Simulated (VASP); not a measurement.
# Zr2Ti3C5 (R-3m) in VASP: single point with PBE

Aim: the single point of Zr2Ti3C5 with PBE.

Everything below comes from runs of VASP 6.6.1. Logs are shortened: lines on timing, memory, paths and dates and some standing lists are left out, and cuts for length are marked.

**1. The cell of the first run**

It takes space group R-3m (No. 166, trigonal). Conventional cell: a = 3.184 Å, b = 3.184 Å, c = 38.760 Å, α = 90.00°, β = 90.00°, γ = 120.00°. Within 3.0 Å of Zr (site symmetry 3m) lie 6 C at 2.31 Å. Ti (site symmetry 3m) has 6 C at 2.21 Å within 2.9 Å. Ti (site symmetry -3m) has 6 C at 2.21 Å within 2.9 Å. C (site symmetry 3m) has 6 Ti at 2.21 Å within 2.9 Å. C (site symmetry 3m) has 3 Ti at 2.21 Å and 3 Zr at 2.31 Å within 2.9 Å. Within 3.0 Å of C (site symmetry -3m) lie 6 Zr at 2.31 Å.

**2. Single point, PBE**

The input, INCAR:

```
SYSTEM = Zr2Ti3C5
  PREC = Accurate
  ENCUT = 520
  EDIFF = 1E-6
  ISMEAR = 0
  SIGMA = 0.2
  LREAL = .FALSE.
  LASPH = .TRUE.
  NELM = 80
  ALGO = Normal
  ISIF = 2
  LWAVE = .FALSE.
  LCHARG = .FALSE.
  GGA = PE
  NBANDS = 51
```

The input, KPOINTS:

```
regular mesh
0
G
  8 8 8
  0 0 0
```

The input, POSCAR:

```
Zr2Ti3C5
1.0
   -1.5919013196      2.7572539661     -0.0000000036
   -3.1838026391      0.0000000000      0.0000000000
   -1.5919013196      0.9190846720     12.9201324988
Zr Ti C
2 3 5
Direct
    0.7974180000      0.7974180000      0.6077460000
    0.2025820000      0.2025820000      0.3922540000
    0.6034700000      0.6034700000      0.1895900000
    0.0000000000      0.0000000000      0.0000000000
    0.3965300000      0.3965300000      0.8104100000
    0.3017290000      0.3017290000      0.0948130000
    0.6982710000      0.6982710000      0.9051870000
    0.0947870000      0.0947870000      0.7156390000
    0.5000000000      0.5000000000      0.5000000000
    0.9052130000      0.9052130000      0.2843610000
```

Potentials or basis: VASP PAW PBE potentials, release 64 (Zr_sv, Ti_sv, C).

Command:

```
$ cat potpaw_PBE.64/Zr_sv/POTCAR potpaw_PBE.64/Ti_sv/POTCAR potpaw_PBE.64/C/POTCAR > POTCAR
$ mpirun -np 1 vasp_std > vasp.out
```

OUTCAR:

```text
SYSTEM = Zr2Ti3C5
   PREC = Accurate
   ENCUT = 520
   EDIFF = 1E-6
   ISMEAR = 0
   LREAL = .FALSE.
   LASPH = .TRUE.
   NELM = 80
   ISIF = 2
   GGA = PE

 ion  position               nearest neighbor table
   1  0.797  0.797  0.608-   9 2.31   9 2.31   9 2.31   8 2.31   8 2.31   8 2.31   5 3.20   5 3.20
                             5 3.20   2 3.34   2 3.34   2 3.34
   2  0.203  0.203  0.392-   9 2.31   9 2.31   9 2.31  10 2.31  10 2.31  10 2.31   3 3.20   3 3.20
                             3 3.20   1 3.34   1 3.34   1 3.34
   3  0.603  0.603  0.190-  10 2.21  10 2.21  10 2.21   6 2.21   6 2.21   6 2.21   2 3.20   2 3.20
                             2 3.20
   4  0.000  0.000  0.000-   7 2.21   6 2.21   7 2.21   6 2.21   7 2.21   6 2.21
   5  0.397  0.397  0.810-   8 2.21   8 2.21   8 2.21   7 2.21   7 2.21   7 2.21   1 3.20   1 3.20
                             1 3.20
   6  0.302  0.302  0.095-   3 2.21   3 2.21   3 2.21   4 2.21   4 2.21   4 2.21
   7  0.698  0.698  0.905-   5 2.21   5 2.21   5 2.21   4 2.21   4 2.21   4 2.21
   8  0.095  0.095  0.716-   5 2.21   5 2.21   5 2.21   1 2.31   1 2.31   1 2.31
   9  0.500  0.500  0.500-   2 2.31   1 2.31   2 2.31   1 2.31   2 2.31   1 2.31
  10  0.905  0.905  0.284-   3 2.21   3 2.21   3 2.21   2 2.31   2 2.31   2 2.31

  LATTYP: Found a trigonal (rhomboedric) cell.
 ALAT       =    13.0502371715
 COS(alpha) =     0.9702405108

  Lattice vectors:

 A1 = (   0.0000000000,  -1.8381692941,  12.9201325024)
 A2 = (   1.5919013195,   0.9190846720,  12.9201324988)
 A3 = (  -1.5919013196,   0.9190846720,  12.9201324988)

Analysis of symmetry for initial positions (statically):
=====================================================================
 Subroutine PRICEL returns:
 Original cell was already a primitive cell.

 Routine SETGRP: Setting up the symmetry group for a
 trigonal (rhombohedral) supercell.

 Subroutine GETGRP returns: Found 12 space group operations
 (whereof 12 operations were pure point group operations)
 out of a pool of 12 trial point group operations.

The static configuration has the point symmetry D_3d.

Analysis of symmetry for dynamics (positions and initial velocities):
=====================================================================
 Subroutine PRICEL returns:
 Original cell was already a primitive cell.

 Routine SETGRP: Setting up the symmetry group for a
 trigonal (rhombohedral) supercell.

 Subroutine GETGRP returns: Found 12 space group operations
 (whereof 12 operations were pure point group operations)
 out of a pool of 12 trial point group operations.

The dynamic configuration has the point symmetry D_3d.

[... 125 lines left out ...]
   NELECT =      80.0000    total number of electrons
   NUPDOWN=      -1.0000    fix difference up-down
   EMIN   =  10.00;   EMAX   =-10.00  energy-range for DOS
   EFERMI =   0.00;   METHOD = LEGACY
   ISMEAR =     0;   SIGMA  =   0.20  broadening in eV -4-tet -1-fermi 0-gaus
   EFERMI_NEDOS =   21; number of points for ismear=-14 and -15
   IALGO  =     38    algorithm
   IMIX   =      4    mixing-type and parameters
     AMIX     =   0.40;   BMIX     =  1.00
     AMIX_MAG =   1.60;   BMIX_MAG =  1.00
  volume/ion in A,a.u.               =      11.34        76.54
  Fermi-wavevector in a.u.,A,eV,Ry     =   1.457275  2.753851 28.894021  2.123651
  Thomas-Fermi vector in A             =   2.574096
   LORBIT       =      0    0 simple, 1 ext, 2 COOP (PROOUT), +10 PAW based schemes
   GGA     = PE    functional components
   LHFCALC =     F    Hartree Fock is set to
   AEXX    =    0.0000 exact exchange contribution
   IVDW    =     0    specifies the selected vdW correction
   LEPSILON=     F    determine dielectric tensor
   LRPA    =     F    only Hartree local field effects (RPA)
 non-spin polarized calculation
 Gauss-broadening in eV      SIGMA  =   0.20
  energy-cutoff  :      520.00
  volume of cell :      113.42
 maximum number of plane-waves:      3084
   NGX = 11   NGY = 11   NGZ = 49

 number of electron      80.0000007 magnetization

 Free energy of the ion-electron system (eV)
  ---------------------------------------------------
  ext. energy  EPLUGINS =         0.00000000
  ---------------------------------------------------
  free energy    TOTEN  =       -94.46200141 eV

  energy without entropy =      -94.42644672  energy(sigma->0) =      -94.44422406

 E-fermi :   9.4123     XC(G=0): -12.4187

 val. band max:        9.4057305238   @ k =  -0.1250   0.0000   0.1250
 cond. band min:       9.4178523926   @ k =  -0.1250   0.0000   0.2500
 fundamental gap:      0.0121218688
 Fermi energy:         9.4123055851

 k-point     1 :       0.0000    0.0000    0.0000
  band No.  band energies     occupation
      1     -47.2931      2.00000
      2     -47.2503      2.00000
      3     -47.2359      2.00000
      4     -38.4662      2.00000
      5     -38.4154      2.00000
      6     -23.7074      2.00000
[... 1285 lines left out ...]
     50      12.8124      0.00000
     51      12.8964      0.00000

 [... further k-points ...]

------------------------ aborting loop because EDIFF is reached ----------------------------------------

  FORCE on cell =-STRESS in cart. coord.  units (eV):
  Direction    XX          YY          ZZ          XY          YZ          ZX
  --------------------------------------------------------------------------------------
  -------------------------------------------------------------------------------------
  Total        0.2899668      0.2899668     -0.0332155     -0.0000000     -0.0000000      0.0000000
  in kB        4.0960854      4.0960854     -0.4692032     -0.0000000     -0.0000000      0.0000000
  external PRESSURE =       2.5743225 kB  Pullay stress =       0.0000000 kB

 VOLUME and BASIS-vectors are now :
 -----------------------------------------------------------------------------
  energy-cutoff  :      520.00
  volume of cell :      113.42
      direct lattice vectors                 reciprocal lattice vectors
    -1.591901320  2.757253966 -0.000000004     0.000000000  0.362679685 -0.025799529
    -3.183802639  0.000000000  0.000000000    -0.314089821 -0.181339843 -0.025799529
    -1.591901320  0.919084672 12.920132499     0.000000000  0.000000000  0.077398587

 POSITION                                       TOTAL-FORCE (eV/Angst)
 -----------------------------------------------------------------------------------
     -4.77570      2.75725      7.85216        -0.000000      0.000000      0.001179
     -1.59190      0.91908      5.06797         0.000000     -0.000000     -0.001179
     -3.18380      1.83817      2.44953        -0.000000      0.000000      0.011039
      0.00000      0.00000      0.00000         0.000000      0.000000      0.000000
     -3.18380      1.83817     10.47060         0.000000     -0.000000     -0.011039
     -1.59190      0.91908      1.22500         0.000000     -0.000000     -0.009890
     -4.77570      2.75725     11.69514        -0.000000      0.000000      0.009890
     -1.59190      0.91908      9.24615        -0.000000      0.000000      0.021180
     -3.18380      1.83817      6.46007         0.000000      0.000000      0.000000
     -4.77570      2.75725      3.67398         0.000000     -0.000000     -0.021180
 -----------------------------------------------------------------------------------
    total drift:                                0.000000      0.000000      0.000000

  FREE ENERGIE OF THE ION-ELECTRON SYSTEM (eV)
  ---------------------------------------------------
  free  energy   TOTEN  =       -94.4620014113 eV

  energy  without entropy=      -94.4264467162  energy(sigma->0) =      -94.44422406
```

stdout:

```text
POSCAR found type information on POSCAR ZrTiC
 POSCAR found :  3 types and      10 ions
 scaLAPACK will be used
 LDA part: xc-table for (Slater+PW92), standard interpolation
 POSCAR, INCAR and KPOINTS ok, starting setup
 FFT: planning ... GRIDC
 FFT: planning ... GRID_SOFT
 FFT: planning ... GRID
 WAVECAR not read
 entering main loop
```

It took 7.9 min on 1 thread of Intel Xeon Platinum 8488C (Sapphire Rapids), shared host; peak memory 0.43 GiB.

Results:

```
Free energy            : -94.4620 eV
Pressure               : 0.3 GPa
Largest force          : 0.021 eV/Å
Band gap on the k mesh : zero (bands 40 and 41 overlap by 1.18 eV)
```

Forces in eV/Å, atoms in the order of the input:
```
Zr   0.000  0.000  0.001
Zr   0.000  0.000 -0.001
Ti   0.000  0.000  0.011
Ti   0.000  0.000  0.000
Ti   0.000  0.000 -0.011
C    0.000  0.000 -0.010
C    0.000  0.000  0.010
C    0.000  0.000  0.021
C    0.000  0.000  0.000
C    0.000  0.000 -0.021
```

Stress tensor (GPa, compression positive):
```
 0.41  0.00  0.00
 0.00  0.41  0.00
 0.00  0.00 -0.05
```

Levels at points of the mesh, in eV from the Fermi level:
```tsv
k point	band 37	band 38	band 39	band 40	band 41	band 42	band 43	band 44
(0.00, 0.00, 0.00)	-1.16	0.70	0.70	0.87	1.32	1.32	1.39	1.48
(0.50, 0.00, 0.00)	-2.12	-1.73	-0.67	-0.37	0.25	0.43	1.97	2.08
(0.50, 0.50, 0.00)	-1.62	-1.42	-1.39	-0.02	0.07	1.08	1.09	2.58
(0.00, 0.00, 0.50)	-0.09	-0.09	0.15	0.15	0.83	0.83	1.35	1.35
```
